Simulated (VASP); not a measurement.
MgSe:

```
Mg Se
1.0
     0.00000    2.98841    2.98841
     2.98841    0.00000    2.98841
     2.98841    2.98841    0.00000
Mg Se
1 1
Direct
  0.00000 0.00000 0.00000
  0.25000 0.25000 0.25000
```

This cell differs from its parent crystal: strain +0.5%.

Base run:

```yaml
Program: VASP 6.6.1
Functional: r2SCAN
Potentials_or_basis: VASP PAW PBE potentials, release 64 (Mg, Se)
Cutoff: 660 eV
k_mesh: 8 × 8 × 8
Occupations: gaussian, width 0.01 eV
Spin: no spin polarisation
```

Its results: band gap on the k mesh 3.25 eV, direct; pressure -0.9 GPa.

Question: The run is repeated on the same cell with these changes: functional from r2SCAN to PBE; cutoff from 660 eV to 600 eV; occupations from gaussian, width 0.01 eV to fermi-dirac, width 0.02 eV. What comes out?

Answer: Band gap on the k mesh 2.57 eV, direct; pressure 0.4 GPa.

Caveats: the PAW data sets were made with another functional, which shifts forces and pressure a little (some runs).

Wall time of the runs with 2 atoms in the input: PBE single point, 17 s; r2SCAN single point, 73 s. They ran on one MPI rank of Intel Xeon Platinum 8375C (Ice Lake). Launch command: `mpirun -np 1 vasp_std > vasp.out`. This isn't a like-for-like benchmark. The hosts were shared with other jobs.
